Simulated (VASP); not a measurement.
# C (Cm) in VASP: further runs

Runs on C. Level: LDA. Tasks: single point.

All numbers are computed with VASP 6.6.1; they aren't measurements. Logs are shortened: lines on timing, memory, paths and dates and some standing lists are left out, and cuts for length are marked.

## (1) The cell of the first run

The structure is monoclinic, space group Cm (No. 8). Conventional cell: a = 6.469 Å, b = 6.719 Å, c = 4.233 Å, α = 90.00°, β = 130.88°, γ = 90.00°. C (site symmetry m) has 3 C at 1.39 to 1.43 Å within 1.9 Å. Within 1.9 Å of C (site symmetry m) lie 3 C at 1.41 Å. C (site symmetry m) has 3 C at 1.41 Å within 1.9 Å. Within 1.9 Å of C (site symmetry m) lie 3 C at 1.41 Å. C (site symmetry m) has 3 C at 1.41 to 1.43 Å within 1.9 Å. Within 1.9 Å of C (site symmetry m) lie 3 C at 1.41 Å. Within 1.9 Å of C (site symmetry m) lie 3 C at 1.41 to 1.42 Å. C (site symmetry m) has 3 C at 1.39 to 1.41 Å within 1.9 Å.

## (2) Single point, LDA (atom 1 (C) moved +0.025 Å along Cartesian [1 1 0])

The input, INCAR:

```
SYSTEM = C
PREC = Accurate ; ENCUT = 520
EDIFF = 1E-6 ; ISMEAR = 0
SIGMA = 0.03 ; LREAL = .FALSE.
LASPH = .TRUE. ; NELM = 100
ALGO = Normal ; ISIF = 2
LWAVE = .FALSE. ; LCHARG = .FALSE.
GGA = CA ; NBANDS = 26
```

The input, KPOINTS:

```
Automatic mesh
0
G
  10 10 10
  0 0 0
```

The input, POSCAR:

```
C
1.0
    0.0000000000     -4.2333014983      0.0000000000
   -2.4455693354     -2.1166507492     -3.3597492418
    2.4455693354     -2.1166507492     -3.3597492418
C
8
Direct
    0.8291175755      0.4963857763      0.5036142237
    0.8332934344      0.0000000000      0.0000000000
    0.3332934344      0.7500000000      0.2500000000
    0.3332934344      0.2500000000      0.7500000000
    0.1667065656      0.5000000000      0.5000000000
    0.1667065656      0.0000000000      0.0000000000
    0.6667065656      0.7500000000      0.2500000000
    0.6667065656      0.2500000000      0.7500000000
```

Potentials or basis: VASP PAW LDA potentials, release 64 (C).

Started as:

```sh
$ cat potpaw_LDA.64/C/POTCAR > POTCAR
$ mpirun -np 1 vasp_std > vasp.out
```

OUTCAR:

```text
SYSTEM = C
   PREC = Accurate
   ENCUT = 520
   EDIFF = 1E-6
   ISMEAR = 0
   LREAL = .FALSE.
   LASPH = .TRUE.
   NELM = 100
   ISIF = 2
   GGA = CA

 ion  position               nearest neighbor table
   1  0.829  0.496  0.504-   8 1.39   7 1.42   5 1.43
   2  0.833  0.000  0.000-   6 1.41   7 1.41   8 1.41
   3  0.333  0.750  0.250-   7 1.41   6 1.41   5 1.41
   4  0.333  0.250  0.750-   8 1.41   6 1.41   5 1.41
   5  0.167  0.500  0.500-   3 1.41   4 1.41   1 1.43
   6  0.167  0.000  0.000-   2 1.41   3 1.41   4 1.41
   7  0.667  0.750  0.250-   3 1.41   2 1.41   1 1.42
   8  0.667  0.250  0.750-   1 1.39   4 1.41   2 1.41

  LATTYP: Found a body centered orthorhombic cell.
 ALAT       =     4.2333014983
 B/A-ratio  =     1.1553957763
 C/A-ratio  =     1.5872950430

  Lattice vectors:

 A1 = (   2.4455693354,   2.1166507492,   3.3597492418)
 A2 = (  -2.4455693354,  -2.1166507491,   3.3597492418)
 A3 = (   2.4455693354,  -2.1166507492,  -3.3597492418)

Analysis of symmetry for initial positions (statically):
=====================================================================
 Subroutine PRICEL returns:
 Original cell was already a primitive cell.

 Routine SETGRP: Setting up the symmetry group for a
 body centered orthorhombic supercell.

 Subroutine GETGRP returns: Found  2 space group operations
 (whereof  2 operations were pure point group operations)
 out of a pool of  8 trial point group operations.

The static configuration has the point symmetry C_1h.

Analysis of symmetry for dynamics (positions and initial velocities):
=====================================================================
 Subroutine PRICEL returns:
 Original cell was already a primitive cell.

 Routine SETGRP: Setting up the symmetry group for a
 body centered orthorhombic supercell.

 Subroutine GETGRP returns: Found  2 space group operations
 (whereof  2 operations were pure point group operations)
 out of a pool of  8 trial point group operations.

The dynamic configuration has the point symmetry C_1h.

 Subroutine INISYM returns: Found  2 space group operations
 (whereof  2 operations are pure point group operations),
 and found     1 'primitive' translations

----------------------------------------------------------------------------------------

                                     Primitive cell

  volume of cell :      69.5658

  direct lattice vectors                    reciprocal lattice vectors
     0.000000000 -4.233301498  0.000000000     0.000000000 -0.236222249  0.148820630
    -2.445569335 -2.116650749 -3.359749242    -0.204451370  0.000000000 -0.148820630
     2.445569335 -2.116650749 -3.359749242     0.204451370  0.000000000 -0.148820630

  length of vectors
     4.233301498  4.663575317  4.663575317     0.279192641  0.252879304  0.252879304

  position of ions in fractional coordinates (direct lattice)
     0.829117575  0.496385776  0.503614224
     0.833293434  0.000000000  0.000000000
     0.333293434  0.750000000  0.250000000
     0.333293434  0.250000000  0.750000000
     0.166706566  0.500000000  0.500000000
     0.166706566  0.000000000  0.000000000
     0.666706566  0.750000000  0.250000000
     0.666706566  0.250000000  0.750000000

  ion indices of the primitive-cell ions
   primitive index   ion index
                 1           1
                 2           2
                 3           3
                 4           4
                 5           5
                 6           6
                 7           7
                 8           8

----------------------------------------------------------------------------------------

 KPOINTS: Automatic mesh

Automatic generation of k-mesh.
 Grid dimensions read from file:
 generate k-points for:   10   10   10

 Generating k-lattice:

  Cartesian coordinates                     Fractional coordinates (reciprocal lattice)
     0.000000000 -0.023622225  0.014882063     0.100000000 -0.000000000 -0.000000000
    -0.020445137  0.000000000 -0.014882063     0.000000000  0.100000000 -0.000000000
     0.020445137  0.000000000 -0.014882063     0.000000000 -0.000000000  0.100000000

  Length of vectors
     0.027919264  0.025287930  0.025287930

  Shift w.r.t. Gamma in fractional coordinates (k-lattice)
     0.000000000  0.000000000  0.000000000

 Subroutine IBZKPT returns following result:
 ===========================================

 Found    282 irreducible k-points:

 Following reciprocal coordinates:
            Coordinates               Weight
  0.000000  0.000000  0.000000      1.000000
  0.100000 -0.000000 -0.000000      4.000000
  0.200000 -0.000000 -0.000000      4.000000
  0.300000 -0.000000 -0.000000      4.000000
  0.400000 -0.000000 -0.000000      4.000000
  0.500000 -0.000000 -0.000000      2.000000
[... 16 lines left out ...]
 -0.200000 -0.300000 -0.200000      4.000000
 -0.100000  0.100000  0.000000      4.000000
 [... further k-points ...]
   k-points           NKPTS =    282   k-points in BZ     NKDIM =    282   number of bands    NBANDS=     26
   number of dos      NEDOS =    301   number of ions     NIONS =      8
   total plane-waves  NPLWV =  41472
   dimension x,y,z NGX =    32 NGY =   36 NGZ =   36
   dimension x,y,z NGXF=    64 NGYF=   72 NGZF=   72
   ions per type =               8
   NGX,Y,Z   is equivalent  to a cutoff of  12.57, 12.83, 12.83 a.u.
   NGXF,Y,Z  is equivalent  to a cutoff of  25.13, 25.67, 25.67 a.u.
 SYSTEM =  C
   PREC   = accura    normal or accurate (medium, high low for compatibility)
   ISTART =      0    job   : 0-new  1-cont  2-samecut
   ICHARG =      2    charge: 1-file 2-atom 10-const
   ISPIN  =      1    spin polarized calculation?
   LNONCOLLINEAR =      F non collinear calculations
   LSORBIT =      F    spin-orbit coupling
   LASPH  =      T    aspherical Exc in radial PAW
   ENCUT  =  520.0 eV  38.22 Ry    6.18 a.u.   7.87  8.67  8.67*2*pi/ulx,y,z
   NELM   =    100;   NELMIN=  2; NELMDL= -5     # of ELM steps
   EDIFF  = 0.1E-05   stopping-criterion for ELM
   LREAL  =      F    real-space projection
   EDIFFG = 0.1E-04   stopping-criterion for IOM
   NSW    =      0    number of steps for IOM
   IBRION =     -1    ionic relax: 0-MD 1-quasi-New 2-CG
   NFREE  =      0    steps in history (QN), initial steepest desc. (CG)
   ISIF   =      2    stress and relaxation
   ISYM   =      2    0-nonsym 1-usesym 2-fastsym
   POTIM  = 0.5000    time-step for ionic-motion
   TEBEG  =    0.0;   TEEND  =   0.0 temperature during run
   PSTRESS=    0.0 pullay stress
   NELECT =      32.0000    total number of electrons
   NUPDOWN=      -1.0000    fix difference up-down
   EMIN   =  10.00;   EMAX   =-10.00  energy-range for DOS
   EFERMI =   0.00;   METHOD = LEGACY
   ISMEAR =     0;   SIGMA  =   0.03  broadening in eV -4-tet -1-fermi 0-gaus
   EFERMI_NEDOS =   21; number of points for ismear=-14 and -15
   IALGO  =     38    algorithm
   IMIX   =      4    mixing-type and parameters
     AMIX     =   0.40;   BMIX     =  1.00
     AMIX_MAG =   1.60;   BMIX_MAG =  1.00
  volume/ion in A,a.u.               =       8.70        58.68
  Fermi-wavevector in a.u.,A,eV,Ry     =   1.263745  2.388132 21.729206  1.597052
  Thomas-Fermi vector in A             =   2.397086
   LORBIT       =      0    0 simple, 1 ext, 2 COOP (PROOUT), +10 PAW based schemes
   GGA     = CA    functional components
   LHFCALC =     F    Hartree Fock is set to
   AEXX    =    0.0000 exact exchange contribution
   IVDW    =     0    specifies the selected vdW correction
   LEPSILON=     F    determine dielectric tensor
   LRPA    =     F    only Hartree local field effects (RPA)
 non-spin polarized calculation
 Gauss-broadening in eV      SIGMA  =   0.03
  energy-cutoff  :      520.00
  volume of cell :       69.57
 maximum number of plane-waves:      1891
   NGX = 15   NGY = 17   NGZ = 17

 number of electron      31.9999997 magnetization

 Free energy of the ion-electron system (eV)
  ---------------------------------------------------
  ext. energy  EPLUGINS =         0.00000000
  ---------------------------------------------------
  free energy    TOTEN  =       -80.86122678 eV

  energy without entropy =      -80.86115606  energy(sigma->0) =      -80.86119142

 E-fermi :   4.7392     XC(G=0): -10.7932

 val. band max:        4.6474039252   @ k =   0.0000   0.5000   0.2000
 cond. band min:       4.7395311793   @ k =   0.0000  -0.4000   0.3000
 fundamental gap:      0.0921272540
 Fermi energy:         4.7391957091

 k-point     1 :       0.0000    0.0000    0.0000
  band No.  band energies     occupation
      1     -14.9375      2.00000
      2     -10.3740      2.00000
      3     -10.3091      2.00000
      4      -9.2838      2.00000
      5      -8.4581      2.00000
      6      -5.8359      2.00000
[... 18 lines left out ...]
     25      16.5811      0.00000
     26      16.7030      0.00000

 k-point     2 :       0.1000   -0.0000   -0.0000
  band No.  band energies     occupation
      1     -14.8701      2.00000
      2     -10.3291      2.00000
      3     -10.2619      2.00000
      4     -10.0013      2.00000
      5      -7.6580      2.00000
      6      -6.2703      2.00000
[... 18 lines left out ...]
     25      15.7160      0.00000
     26      16.0944      0.00000

 k-point     3 :       0.2000   -0.0000   -0.0000
  band No.  band energies     occupation
      1     -14.6689      2.00000
      2     -10.9556      2.00000
      3     -10.1749      2.00000
      4     -10.1117      2.00000
      5      -7.0084      2.00000
      6      -6.9328      2.00000
[... 572 lines left out ...]
 k-point    23 :      -0.2000   -0.3000   -0.2000
  band No.  band energies     occupation
      1     -14.5916      2.00000
      2     -10.9570      2.00000
      3     -10.9348      2.00000
      4      -9.3484      2.00000
      5      -7.6862      2.00000
      6      -6.4728      2.00000
[... 18 lines left out ...]
     25      15.0131      0.00000
     26      15.3846      0.00000

 k-point    24 :      -0.1000    0.1000    0.0000
  band No.  band energies     occupation
      1     -14.8041      2.00000
      2     -11.0956      2.00000
      3      -9.9862      2.00000
      4      -9.4732      2.00000
      5      -7.6349      2.00000
      6      -6.9179      2.00000
[... 18 lines left out ...]
     25      15.8974      0.00000
     26      15.9463      0.00000

 [... further k-points ...]
[... 5 lines left out ...]
  --------------------------------------------------------------------------------------
  -------------------------------------------------------------------------------------
  Total        0.8793738      0.3425483     -0.0513890      0.2544569     -0.0000000      0.0000000
  in kB       20.2529393      7.8892608     -1.1835448      5.8604210     -0.0000000      0.0000000
  external PRESSURE =       8.9862184 kB  Pullay stress =       0.0000000 kB

 VOLUME and BASIS-vectors are now :
 -----------------------------------------------------------------------------
  energy-cutoff  :      520.00
  volume of cell :       69.57
      direct lattice vectors                 reciprocal lattice vectors
     0.000000000 -4.233301498  0.000000000     0.000000000 -0.236222249  0.148820630
    -2.445569335 -2.116650749 -3.359749242    -0.204451370  0.000000000 -0.148820630
     2.445569335 -2.116650749 -3.359749242     0.204451370  0.000000000 -0.148820630

 POSITION                                       TOTAL-FORCE (eV/Angst)
 -----------------------------------------------------------------------------------
      0.01768     -5.62656     -3.35975        -1.192082     -1.145264      0.000000
      0.00000     -3.52758      0.00000         0.160673     -0.106480      0.000000
     -1.22278     -3.52758     -3.35975         0.000031      0.081016      0.000000
      1.22278     -3.52758     -3.35975        -0.021868      0.111870      0.000000
      0.00000     -2.82237     -3.35975         0.210137      0.438149      0.000000
      0.00000     -0.70572      0.00000        -0.033618      0.075629      0.000000
     -1.22278     -4.93902     -3.35975         0.283845      0.131512      0.000000
      1.22278     -4.93902     -3.35975         0.592882      0.413569      0.000000
 -----------------------------------------------------------------------------------
    total drift:                                0.000137      0.000126      0.000000

  FREE ENERGIE OF THE ION-ELECTRON SYSTEM (eV)
  ---------------------------------------------------
  free  energy   TOTEN  =       -80.8612267840 eV

  energy  without entropy=      -80.8611560641  energy(sigma->0) =      -80.86119142
```

Run time: 2.6 min. Hardware: 1 thread of Intel Xeon 6975P-C (Granite Rapids), shared host; peak memory 0.4 GiB.

What came out:

```
Free energy            : -80.8612 eV
Pressure               : 0.9 GPa
Largest force          : 1.653 eV/Å
Band gap on the k mesh : zero (bands 16 and 17 overlap by 0.29 eV)
```

Forces in eV/Å, atoms in the order of the input:
```
C   -1.192 -1.145  0.000
C    0.161 -0.106  0.000
C    0.000  0.081  0.000
C   -0.022  0.112  0.000
C    0.210  0.438  0.000
C   -0.034  0.076  0.000
C    0.284  0.132  0.000
C    0.593  0.414  0.000
```

Stress tensor (GPa, compression positive):
```
 2.03  0.59  0.00
 0.59  0.79  0.00
 0.00  0.00 -0.12
```

Caveat: the cell differs from its parent crystal (atom 1 (C) moved +0.025 Å along Cartesian [1 1 0]); forces of over 1 eV/Å act on the atoms, so gaps and moduli don't describe the material at rest.

(Continued in part 2 of 2.)

The gap in the log of VASP goes by the Fermi energy; the results here count the filled bands.